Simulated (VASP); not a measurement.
Input of a VASP 6.6.1 run:

The input INCAR:

```
SYSTEM = GaAs
  ALGO = Normal
  EDIFF = 1E-7
  EDIFFG = -0.03
  ENCUT = 500
  GGA = PE
  GGA_COMPAT = .False.
  IBRION = 2
  ISIF = 3
  ISMEAR = 1
  LASPH = .True.
  LCHARG = .False.
  LREAL = .False.
  LWAVE = .False.
  NELM = 120
  NELMIN = 4
  NSW = 80
  PREC = Accurate
  SIGMA = 0.01
```

KPOINTS

```
k-points
0
Gamma
  4 4 4
  0 0 0
```

POSCAR

```
GaAs
1.0
    0.0000000000      2.8250000000      2.8250000000
    2.8250000000      0.0000000000      2.8250000000
    2.8250000000      2.8250000000      0.0000000000
Ga As
1 1
Direct
    0.0000000000      0.0000000000      0.0000000000
    0.2500000000      0.2500000000      0.2500000000
```

Potentials or basis: VASP PAW PBE potentials, release 64 (Ga_d, As).

Launch:

```bash
$ cat potpaw_PBE.64/Ga_d/POTCAR potpaw_PBE.64/As/POTCAR > POTCAR
$ mpirun -np 1 vasp_std > vasp.out
```

Problem. Predict the relaxed volume.

Solution. 23.83 Å³/atom.

Problem. Estimate the relaxed cell.

Solution. a = 4.070 Å, b = 4.070 Å, c = 4.070 Å, α = 60.00°, β = 60.00°, γ = 60.00°.

Step by step:
```tsv
step	energy change (eV)	largest force (eV/Å)	pressure (GPa)	volume (Å³)
1	0.0000	0.0000	3.88	45.09
2	-0.0264	0.0000	-0.58	48.75
3	-0.0293	0.0000	-0.22	47.82
4	-0.0295	0.0000	0.00	47.67
```

Caveat: the k points lie up to 0.47 Å⁻¹ apart in the final cell.

The PBE cell relaxation behind this (2 atoms in its input) took 25 s (wall time) on one MPI rank of AMD EPYC 7R13 (Zen 3). The host was shared with other jobs, which can slow a run.
